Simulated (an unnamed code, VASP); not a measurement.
## Ca8HF15: VASP beside the unnamed code

INCAR

```
PREC = Accurate ; ENCUT = 520
EDIFF = 1E-7 ; ISMEAR = -1
SIGMA = 0.01 ; LREAL = False
LASPH = True ; NELM = 120
ALGO = Normal ; ISIF = 2
LWAVE = False ; LCHARG = False
GGA = PE ; IBRION = 2
NSW = 60 ; EDIFFG = -0.03
GGA_COMPAT = False ; NELMIN = 4
KPAR = 4
```

KPOINTS

```
Automatic mesh
0
Gamma
  3 3 3
```

File POSCAR:

```
Ca8HF15
1.0
    0.0000000000      5.5160519364      5.5160519364
    5.5160519364      0.0000000000      5.5160519364
    5.5160519364      5.5160519364      0.0000000000
Ca H F
8 1 15
Direct
    0.0000000000      0.0000000000      0.0000000000
    0.0000000000      0.0000000000      0.5000000000
    0.0000000000      0.5000000000      0.0000000000
    0.0000000000      0.5000000000      0.5000000000
    0.5000000000      0.0000000000      0.0000000000
    0.5000000000      0.0000000000      0.5000000000
    0.5000000000      0.5000000000      0.0000000000
    0.5000000000      0.5000000000      0.5000000000
    0.3750000000      0.3750000000      0.3750000000
    0.3750000000      0.3750000000      0.8750000000
    0.3750000000      0.8750000000      0.3750000000
    0.3750000000      0.8750000000      0.8750000000
    0.8750000000      0.3750000000      0.3750000000
    0.8750000000      0.3750000000      0.8750000000
    0.8750000000      0.8750000000      0.3750000000
    0.8750000000      0.8750000000      0.8750000000
    0.1250000000      0.1250000000      0.1250000000
    0.1250000000      0.1250000000      0.6250000000
    0.1250000000      0.6250000000      0.1250000000
    0.1250000000      0.6250000000      0.6250000000
    0.6250000000      0.1250000000      0.1250000000
    0.6250000000      0.1250000000      0.6250000000
    0.6250000000      0.6250000000      0.1250000000
    0.6250000000      0.6250000000      0.6250000000
```

Input for the unnamed code:

```yaml
crystal:
  lattice:
    - [0.0, 5.5160519364, 5.5160519364]
    - [5.5160519364, 0.0, 5.5160519364]
    - [5.5160519364, 5.5160519364, 0.0]
  atoms:
    - { symbol: Ca, position: [0.0, 0.0, 0.0] }
    - { symbol: Ca, position: [0.0, 0.0, 0.5] }
    - { symbol: Ca, position: [0.0, 0.5, 0.0] }
    - { symbol: Ca, position: [0.0, 0.5, 0.5] }
    - { symbol: Ca, position: [0.5, 0.0, 0.0] }
    - { symbol: Ca, position: [0.5, 0.0, 0.5] }
    - { symbol: Ca, position: [0.5, 0.5, 0.0] }
    - { symbol: Ca, position: [0.5, 0.5, 0.5] }
    - { symbol: H, position: [0.375, 0.375, 0.375] }
    - { symbol: F, position: [0.375, 0.375, 0.875] }
    - { symbol: F, position: [0.375, 0.875, 0.375] }
    - { symbol: F, position: [0.375, 0.875, 0.875] }
    - { symbol: F, position: [0.875, 0.375, 0.375] }
    - { symbol: F, position: [0.875, 0.375, 0.875] }
    - { symbol: F, position: [0.875, 0.875, 0.375] }
    - { symbol: F, position: [0.875, 0.875, 0.875] }
    - { symbol: F, position: [0.125, 0.125, 0.125] }
    - { symbol: F, position: [0.125, 0.125, 0.625] }
    - { symbol: F, position: [0.125, 0.625, 0.125] }
    - { symbol: F, position: [0.125, 0.625, 0.625] }
    - { symbol: F, position: [0.625, 0.125, 0.125] }
    - { symbol: F, position: [0.625, 0.125, 0.625] }
    - { symbol: F, position: [0.625, 0.625, 0.125] }
    - { symbol: F, position: [0.625, 0.625, 0.625] }
kpoints:
  mp_grid: { grid: [3, 3, 3] }
scf:
  occupations: { method: fermi_dirac, width: 0.01 }
hamiltonian:
  xc: pbe
  pseudopotentials: { kind: paw }
output:
  forces: true
  stress: true
  populations: true
  efg:
    quadrupole_moments_barn: { Ca: -0.0408, H: 0.00285783 }
    contact_densities: true
  write_density: true
  write_potential: true
  elf: true
  volumetric_format: npy
relax:
  f_tol: 0.03
  max_steps: 40
```

Alike in both runs: task relaxation of the atoms; functional PBE; k mesh 3 × 3 × 3; occupations fermi-dirac, width 0.01 eV; no spin polarisation.

|  | VASP | unnamed code |
| --- | --- | --- |
| version | VASP 6.6.1 | unnamed code |
| potentials or method | VASP PAW PBE potentials, release 64 (Ca_sv, H, F) | plane-wave PAW, scalar-relativistic |
| plane-wave cutoff (eV) | 520 | 420 |
| valence electrons in the cell | 186 | 186 |

|  | VASP | unnamed code | unnamed code less VASP |
| --- | --- | --- | --- |
| gap on the k mesh at the Fermi level, each at its own relaxed structure (eV) | 5.35 | 5.35 | -0.003 |

The unnamed code's warnings: stress scf threshold loose.

Run times:

- unnamed code: 32 s of wall time on 1 thread of an Arm Neoverse V2, started by `dft run input.yaml --threads 1 --pin off --max-ram 2560MiB --backend cpu --events-out ev --progress --plain --runs-dir out`.

Each run was timed once on a shared host, so it is rough. The unnamed code's time covers its whole relaxation, of 2 steps. The unnamed code was a development build. These times show the scale of the cost.
